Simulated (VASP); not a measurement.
# Sc (I4/mmm) in VASP: single point with PBEsol

Aim: the single point of Sc with PBEsol.

All numbers are computed with VASP 6.6.1; they aren't measurements. Logs are shortened: lines on timing, memory, paths and dates and some standing lists are left out, and cuts for length are marked.

### Step 1. The cell of the first run

Symmetry: I4/mmm, No. 139, tetragonal system. Conventional cell: a = 3.291 Å, b = 3.291 Å, c = 4.541 Å, α = 90.00°, β = 90.00°, γ = 90.00°. Within 4.3 Å of Sc (site symmetry 4/mmm) lie 12 Sc at 3.25 to 3.29 Å.

### Step 2. Single point, PBEsol (strain +0.025 along x and y, +0.000 along z)

The input, INCAR:

```
  PREC = Accurate
  ENCUT = 520
  EDIFF = 1E-7
  ISMEAR = 0
  SIGMA = 0.15
  LREAL = F
  LASPH = T
  NELM = 60
  ALGO = Fast
  ISIF = 2
  LWAVE = F
  LCHARG = F
  GGA = PS
  NBANDS = 12
```

The input, KPOINTS:

```
Automatic mesh
0
Gamma
  18 18 18
```

The input, POSCAR:

```
Sc
1.0
    0.0000000000      2.3272625000      2.2705000000
    2.3272625000      0.0000000000      2.2705000000
    2.3272625000      2.3272625000      0.0000000000
Sc
1
Direct
    0.0000000000      0.0000000000      0.0000000000
```

Potentials or basis: VASP PAW PBE potentials, release 64 (Sc_sv).

On the command line:

```
$ cat potpaw_PBE.64/Sc_sv/POTCAR > POTCAR
$ mpirun -np 1 vasp_std > vasp.out
```

OUTCAR:

```text
PREC = Accurate
   ENCUT = 520
   EDIFF = 1E-7
   ISMEAR = 0
   LREAL = F
   LASPH = T
   NELM = 60
   ISIF = 2
   GGA = PS

 ion  position               nearest neighbor table
   1  0.000  0.000  0.000-

  LATTYP: Found a body centered tetragonal cell.
 ALAT       =     3.2912461907
 C/A-ratio  =     1.3797205487

  Lattice vectors:

 A1 = (   0.0000000000,  -2.3272625000,  -2.2705000000)
 A2 = (   0.0000000000,   2.3272625000,  -2.2705000000)
 A3 = (   2.3272625000,   0.0000000000,   2.2705000000)

Analysis of symmetry for initial positions (statically):
=====================================================================
 Subroutine PRICEL returns:
 Original cell was already a primitive cell.

 Routine SETGRP: Setting up the symmetry group for a
 body centered tetragonal supercell.

 Subroutine GETGRP returns: Found 16 space group operations
 (whereof 16 operations were pure point group operations)
 out of a pool of 16 trial point group operations.

The static configuration has the point symmetry D_4h.

Analysis of symmetry for dynamics (positions and initial velocities):
=====================================================================
 Subroutine PRICEL returns:
 Original cell was already a primitive cell.

 Routine SETGRP: Setting up the symmetry group for a
 body centered tetragonal supercell.

 Subroutine GETGRP returns: Found 16 space group operations
 (whereof 16 operations were pure point group operations)
 out of a pool of 16 trial point group operations.

The dynamic configuration has the point symmetry D_4h.

 Subroutine INISYM returns: Found 16 space group operations
 (whereof 16 operations are pure point group operations),
 and found     1 'primitive' translations

----------------------------------------------------------------------------------------

                                     Primitive cell

  volume of cell :      24.5947

  direct lattice vectors                    reciprocal lattice vectors
     0.000000000  2.327262500  2.270500000    -0.214844694  0.214844694  0.220215811
     2.327262500  0.000000000  2.270500000     0.214844694 -0.214844694  0.220215811
     2.327262500  2.327262500  0.000000000     0.214844694  0.214844694 -0.220215811

  length of vectors
     3.251356793  3.251356793  3.291246191     0.375248569  0.375248569  0.375248569

  position of ions in fractional coordinates (direct lattice)
     0.000000000  0.000000000  0.000000000

  ion indices of the primitive-cell ions
   primitive index   ion index
                 1           1

----------------------------------------------------------------------------------------

 KPOINTS: Automatic mesh

Automatic generation of k-mesh.
 Grid dimensions read from file:
 generate k-points for:   18   18   18

 Generating k-lattice:

  Cartesian coordinates                     Fractional coordinates (reciprocal lattice)
    -0.011935816  0.011935816  0.012234212     0.055555556 -0.000000000  0.000000000
     0.011935816 -0.011935816  0.012234212    -0.000000000  0.055555556  0.000000000
     0.011935816  0.011935816 -0.012234212     0.000000000  0.000000000  0.055555556

  Length of vectors
     0.020847143  0.020847143  0.020847143

  Shift w.r.t. Gamma in fractional coordinates (k-lattice)
     0.000000000  0.000000000  0.000000000

 Subroutine IBZKPT returns following result:
 ===========================================

 Found    480 irreducible k-points:

 Following reciprocal coordinates:
            Coordinates               Weight
  0.000000  0.000000  0.000000      1.000000
  0.055556  0.000000  0.000000      8.000000
  0.111111  0.000000  0.000000      8.000000
  0.166667  0.000000  0.000000      8.000000
  0.222222  0.000000  0.000000      8.000000
  0.277778  0.000000  0.000000      8.000000
[... 16 lines left out ...]
 -0.277778  0.055556  0.000000      8.000000
 -0.222222  0.055556  0.000000      8.000000
 [... further k-points ...]
   k-points           NKPTS =    480   k-points in BZ     NKDIM =    480   number of bands    NBANDS=     12
   number of dos      NEDOS =    301   number of ions     NIONS =      1
   total plane-waves  NPLWV =  13824
   dimension x,y,z NGX =    24 NGY =   24 NGZ =   24
   dimension x,y,z NGXF=    48 NGYF=   48 NGZF=   48
   ions per type =               1
   NGX,Y,Z   is equivalent  to a cutoff of  12.27, 12.27, 12.12 a.u.
   NGXF,Y,Z  is equivalent  to a cutoff of  24.54, 24.54, 24.25 a.u.
 SYSTEM =  unknown system
   PREC   = accura    normal or accurate (medium, high low for compatibility)
   ISTART =      0    job   : 0-new  1-cont  2-samecut
   ICHARG =      2    charge: 1-file 2-atom 10-const
   ISPIN  =      1    spin polarized calculation?
   LNONCOLLINEAR =      F non collinear calculations
   LSORBIT =      F    spin-orbit coupling
   LASPH  =      T    aspherical Exc in radial PAW
   ENCUT  =  520.0 eV  38.22 Ry    6.18 a.u.   6.05  6.05  6.12*2*pi/ulx,y,z
   NELM   =     60;   NELMIN=  2; NELMDL= -5     # of ELM steps
   EDIFF  = 0.1E-06   stopping-criterion for ELM
   LREAL  =      F    real-space projection
   EDIFFG = 0.1E-05   stopping-criterion for IOM
   NSW    =      0    number of steps for IOM
   IBRION =     -1    ionic relax: 0-MD 1-quasi-New 2-CG
   NFREE  =      0    steps in history (QN), initial steepest desc. (CG)
   ISIF   =      2    stress and relaxation
   ISYM   =      2    0-nonsym 1-usesym 2-fastsym
   POTIM  = 0.5000    time-step for ionic-motion
   TEBEG  =    0.0;   TEEND  =   0.0 temperature during run
   PSTRESS=    0.0 pullay stress
   NELECT =      11.0000    total number of electrons
   NUPDOWN=      -1.0000    fix difference up-down
   EMIN   =  10.00;   EMAX   =-10.00  energy-range for DOS
   EFERMI =   0.00;   METHOD = LEGACY
   ISMEAR =     0;   SIGMA  =   0.15  broadening in eV -4-tet -1-fermi 0-gaus
   EFERMI_NEDOS =   21; number of points for ismear=-14 and -15
   IALGO  =     68    algorithm
   IMIX   =      4    mixing-type and parameters
     AMIX     =   0.40;   BMIX     =  1.00
     AMIX_MAG =   1.60;   BMIX_MAG =  1.00
  volume/ion in A,a.u.               =      24.59       165.97
  Fermi-wavevector in a.u.,A,eV,Ry     =   1.251963  2.365868 21.325941  1.567412
  Thomas-Fermi vector in A             =   2.385886
   LORBIT       =      0    0 simple, 1 ext, 2 COOP (PROOUT), +10 PAW based schemes
   GGA     = PS    functional components
   LHFCALC =     F    Hartree Fock is set to
   AEXX    =    0.0000 exact exchange contribution
   IVDW    =     0    specifies the selected vdW correction
   LEPSILON=     F    determine dielectric tensor
   LRPA    =     F    only Hartree local field effects (RPA)
 non-spin polarized calculation
 RMM-DIIS sequential band-by-band and
 Gauss-broadening in eV      SIGMA  =   0.15
  energy-cutoff  :      520.00
  volume of cell :       24.59
 maximum number of plane-waves:       676
   NGX = 13   NGY = 13   NGZ = 13

 number of electron      11.0000000 magnetization

 Free energy of the ion-electron system (eV)
  ---------------------------------------------------
  ext. energy  EPLUGINS =         0.00000000
  ---------------------------------------------------
  free energy    TOTEN  =        -6.56277453 eV

  energy without entropy =       -6.54047841  energy(sigma->0) =       -6.55162647

 E-fermi :   3.6467     XC(G=0):  -9.9967

 val. band max:        3.6378685297   @ k =  -0.3889   0.1667   0.0000
 cond. band min:       3.6472544530   @ k =  -0.3333   0.4444   0.2222
 fundamental gap:      0.0093859234
 Fermi energy:         3.6467140012

 k-point     1 :       0.0000    0.0000    0.0000
  band No.  band energies     occupation
      1     -45.5720      2.00000
      2     -24.0735      2.00000
      3     -24.0728      2.00000
      4     -24.0728      2.00000
      5      -1.5553      2.00000
      6       5.1756      0.00000
      7       5.1756      0.00000
      8       5.3320      0.00000
      9       6.5171      0.00000
     10       6.6985      0.00000
     11      16.1920      0.00000
     12      19.4239      0.00000

 k-point     2 :       0.0556    0.0000    0.0000
  band No.  band energies     occupation
      1     -45.5701      2.00000
      2     -24.0857      2.00000
      3     -24.0747      2.00000
      4     -24.0746      2.00000
      5      -1.4765      2.00000
      6       5.1395      0.00000
      7       5.2051      0.00000
      8       5.3388      0.00000
      9       6.4982      0.00000
     10       6.6750      0.00000
     11      16.2653      0.00000
     12      18.8382      0.00000

 k-point     3 :       0.1111    0.0000    0.0000
  band No.  band energies     occupation
      1     -45.5648      2.00000
      2     -24.1218      2.00000
      3     -24.0799      2.00000
      4     -24.0787      2.00000
      5      -1.2442      2.00000
      6       4.9954      0.00000
      7       5.2804      0.00000
      8       5.3981      0.00000
      9       6.4582      0.00000
     10       6.6194      0.00000
     11      16.3817      0.00000
     12      17.6684      0.00000
[... 286 lines left out ...]
 k-point    23 :      -0.2778    0.0556    0.0000
  band No.  band energies     occupation
      1     -45.5319      2.00000
      2     -24.3326      2.00000
      3     -24.1176      2.00000
      4     -24.1077      2.00000
      5       0.4436      2.00000
      6       4.1769      0.00000
      7       5.3358      0.00000
      8       5.3836      0.00000
      9       6.6452      0.00000
     10       7.0638      0.00000
     11      13.1108      0.00000
     12      16.4835      0.00000

 k-point    24 :      -0.2222    0.0556    0.0000
  band No.  band energies     occupation
      1     -45.5423      2.00000
      2     -24.2648      2.00000
      3     -24.1094      2.00000
      4     -24.0971      2.00000
      5      -0.1438      2.00000
      6       4.4016      0.00000
      7       5.4264      0.00000
      8       5.4687      0.00000
      9       6.3952      0.00000
     10       6.8585      0.00000
     11      14.3328      0.00000
     12      16.7794      0.00000

 [... further k-points ...]
[... 5 lines left out ...]
  --------------------------------------------------------------------------------------
  -------------------------------------------------------------------------------------
  Total       -0.3495368     -0.3495368     -0.2472911      0.0000000      0.0000000     -0.0000000
  in kB      -22.7699058    -22.7699058    -16.1093030      0.0000000      0.0000000     -0.0000000
  external PRESSURE =     -20.5497049 kB  Pullay stress =       0.0000000 kB

 VOLUME and BASIS-vectors are now :
 -----------------------------------------------------------------------------
  energy-cutoff  :      520.00
  volume of cell :       24.59
      direct lattice vectors                 reciprocal lattice vectors
     0.000000000  2.327262500  2.270500000    -0.214844694  0.214844694  0.220215811
     2.327262500  0.000000000  2.270500000     0.214844694 -0.214844694  0.220215811
     2.327262500  2.327262500  0.000000000     0.214844694  0.214844694 -0.220215811

 POSITION                                       TOTAL-FORCE (eV/Angst)
 -----------------------------------------------------------------------------------
      0.00000      0.00000      0.00000         0.000000      0.000000      0.000000
 -----------------------------------------------------------------------------------
    total drift:                               -0.000000      0.000000      0.000000

  FREE ENERGIE OF THE ION-ELECTRON SYSTEM (eV)
  ---------------------------------------------------
  free  energy   TOTEN  =        -6.5627745321 eV

  energy  without entropy=       -6.5404784056  energy(sigma->0) =       -6.55162647
```

Wall time 1.9 min (1 thread of AMD EPYC 7R13 (Zen 3), shared host); peak memory 0.21 GiB.

Results:

```yaml
Free_energy: -6.5628 eV
Pressure: -2.1 GPa
Band_gap_on_the_k_mesh: zero (an odd number of electrons rules out a gap without spin polarisation)
```

Caveat: the cell differs from its parent crystal (strain +0.025 along x and y, +0.000 along z); the PAW data sets were made with another functional, which shifts forces and pressure a little.
